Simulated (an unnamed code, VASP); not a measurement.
**MnSb: VASP beside the unnamed code**

File INCAR:

```
  PREC = Accurate
  ENCUT = 600
  EDIFF = 1E-7
  ISMEAR = 0
  SIGMA = 0.1
  LREAL = False
  LASPH = True
  NELM = 80
  ALGO = Normal
  ISIF = 3
  LWAVE = False
  LCHARG = False
  GGA = PE
  IBRION = 2
  NSW = 80
  EDIFFG = -0.01
```

Contents of KPOINTS:

```
regular mesh
0
Gamma
  14 14 14
```

The input POSCAR:

```
MnSb
1.0
    0.0000000000      2.7950160000      2.7950160000
    2.7950160000      0.0000000000      2.7950160000
    2.7950160000      2.7950160000      0.0000000000
Mn Sb
1 1
Direct
    0.0000000000      0.0000000000      0.0000000000
    0.5000000000      0.5000000000      0.5000000000
```

Input for the unnamed code:

```yaml
crystal:
  lattice:
    - [0.0, 2.795016, 2.795016]
    - [2.795016, 0.0, 2.795016]
    - [2.795016, 2.795016, 0.0]
  atoms:
    - { symbol: Mn, position: [0.0, 0.0, 0.0] }
    - { symbol: Sb, position: [0.5, 0.5, 0.5] }
basis:
  ecutwfc: 420
kpoints:
  mp_grid: { grid: [14, 14, 14] }
hamiltonian:
  xc: pbe
scf:
  occupations: { method: gaussian, width: 0.1 }
  lower_state_search: "off"
output:
  forces: true
  stress: true
  eigenvalues: true
relax:
  adjacent_minimum: "off"
  f_tol: 0.01
  max_steps: 60
  cell: { stress_tol: 0.05 }
```

Alike in both runs: task relaxation of cell and atoms; functional PBE; k mesh 14 × 14 × 14; occupations gaussian, width 0.1 eV; no spin polarisation.

```csv
,VASP,unnamed code
version,VASP 6.6.1,unnamed code
potentials or method,"VASP PAW PBE potentials, release 64 (Mn_pv, Sb), cutoff 600 eV","scalar-relativistic, plane waves, PAW"
valence electrons in the cell,18,30
```

|  | VASP | unnamed code | unnamed code less VASP |
| --- | --- | --- | --- |
| gap on the k mesh at the Fermi level, each at its own relaxed structure (eV) | none | none | - |
| relaxed volume (Å³/atom) | 17.99 | 18.03 | +0.038 |
| relaxed cell length with the largest relative difference (Å) | 3.706 | 3.708 | +0.0026 |

A gap of «none» marks a metal or a gap that the smearing closes. VASP's potentials hold 18 valence electrons a cell and the unnamed code's 30, so a difference there can come from the potentials and not from the codes.

Spin-orbit coupling is off throughout. Noted on VASP's run: the volume moved by over 15 %.

Run times:

- unnamed code: 28 s of wall time on 1 thread of an Arm Neoverse V2, started by `dft run input.yaml --threads 1 --pin off --max-ram 2560MiB --backend cpu --events-out ev --progress --plain --runs-dir out`.

Each time is that of a single run on a shared host, so it is rough. The unnamed code's time covers its whole relaxation, of 6 steps. The unnamed code was a development build. These times show the scale of the cost.
